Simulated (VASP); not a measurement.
Wanted: the native input for a VASP 6.6.1 run.

```yaml
Task: single point
Functional: LDA
Potentials_or_basis: VASP PAW LDA potentials, release 64 (Ga_d, N)
Cutoff: 520 eV
k_mesh: 8 × 5 × 1
Occupations: fermi-dirac, width 0.02 eV
Spin: no spin polarisation
Dipole_correction: yes
Further_INCAR_settings: ALGO = Normal; EDIFF = 1e-07; NBANDS = 46
```

The structure of GaN lies in POSCAR:

```
GaN
1.0
    3.1516728568      0.0000000000      0.0000000000
    0.0000000000      5.1380245888      0.0000000000
    0.0000000000      0.0000000000     19.6392000000
Ga N
4 4
Direct
    0.0000000000      0.0836996701      0.4237263035
    0.5000000000      0.5592037065      0.4440537786
    0.5000000000      0.0592047350      0.5559463162
    0.0000000000      0.5837007103      0.5762737902
    0.0000000000      0.4294104314      0.4090859379
    0.5000000000      0.9276840981      0.4523548405
    0.5000000000      0.4276850967      0.5476451745
    0.0000000000      0.9294115519      0.5909138586
```

One way to write it, as run:

INCAR

```
PREC = Accurate
ENCUT = 520
EDIFF = 1E-7
ISMEAR = -1
SIGMA = 0.02
LREAL = F
LASPH = T
NELM = 60
ALGO = Normal
ISIF = 2
LWAVE = F
LCHARG = F
LDIPOL = T
IDIPOL = 3
DIPOL = 0.5 0.5 0.500
NBANDS = 46
```

KPOINTS

```
Automatic mesh
0
Gamma
  8 5 1
```

Potentials or basis: VASP PAW LDA potentials, release 64 (Ga_d, N).

The run is started by

```sh
$ cat potpaw_LDA.64/Ga_d/POTCAR potpaw_LDA.64/N/POTCAR > POTCAR
$ mpirun -np 1 vasp_std > vasp.out
```

Results of the run:

```yaml
Largest_force: 0.068 eV/Å
Band_gap_on_the_k_mesh: 2.00 eV (least direct gap 2.04 eV)
```

Run time: 13 min on 1 thread of Intel Xeon 8259CL, on a shared host, peak memory 0.38 GiB.
